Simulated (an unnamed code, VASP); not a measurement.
**Co: VASP beside the unnamed code**

```
Co
1.0
     0.00000    2.57818    2.57818
     2.57818    0.00000    2.57818
     2.57818    2.57818    0.00000
Co
2
Direct
  0.12500 0.12500 0.12500
  0.87500 0.87500 0.87500
```

Alike in both runs: task single point; functional BLYP; k mesh 17 × 17 × 17; occupations fermi-dirac, width 0.05 eV; collinear spin.

|  | VASP | unnamed code |
| --- | --- | --- |
| version | VASP 6.6.1 | unnamed code |
| potentials or method | VASP PAW PBE potentials, release 64 (Co) | plane waves (420 eV) with PAW, scalar-relativistic |
| plane-wave cutoff (eV) | 520 | 420 |
| valence electrons in the cell | 18 | 34 |

The unnamed code gave:

```
net moment per atom (μB)                                      : 1.72
size of the moment on the site where the two differ most (μB) : 1.74
```

Problem. Which values does VASP return?

Solution. net moment per atom (μB): 1.71; size of the moment on the site where the two differ most (μB): 1.70.

VASP's potentials were made for PBE, not for BLYP. Site moments also hang on the region over which each program counts them. VASP's potentials hold 18 valence electrons a cell and the unnamed code's 34, so a difference there can come from the potentials and not from the codes.
